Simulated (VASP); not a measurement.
A run of VASP 6.6.1:

Contents of INCAR:

```
SYSTEM = Ra2PCl
PREC = Accurate ; ENCUT = 520
EDIFF = 1E-7 ; ISMEAR = 0
SIGMA = 0.05 ; LREAL = .False.
LASPH = .True. ; NELM = 100
ALGO = Normal ; ISIF = 2
LWAVE = .False. ; LCHARG = .False.
GGA = PS ; NBANDS = 24
```

File KPOINTS:

```
regular mesh
0
Gamma
  4 4 4
  0 0 0
```

The input POSCAR:

```
Ra2PCl
1.0
    2.4769011447      1.4300395426      8.0976670501
   -2.4769011447      1.4300395426      8.0976670501
    0.0000000000     -2.8600790851      8.0976670501
Ra P Cl
2 1 1
Direct
    0.2450000000      0.2450000000      0.2450000000
    0.7550000000      0.7550000000      0.7550000000
    0.5000000000      0.5000000000      0.5000000000
    0.0000000000      0.0000000000      0.0000000000
```

Potentials or basis: VASP PAW PBE potentials, release 64 (Ra_sv, P, Cl).

Run with:

```sh
$ cat potpaw_PBE.64/Ra_sv/POTCAR potpaw_PBE.64/P/POTCAR potpaw_PBE.64/Cl/POTCAR > POTCAR
$ mpirun -np 1 vasp_std > vasp.out
```

Hardware: 1 thread of Intel(R) Xeon(R) 6975P-C (Granite Rapids) (shared host).

Question: How long does it take, and how much memory?

Answer: It took 2.2 min on 1 thread of Intel(R) Xeon(R) 6975P-C (Granite Rapids), with other jobs on the host, peak memory 0.61 GiB. Counts: scf iterations 21, k points 13.
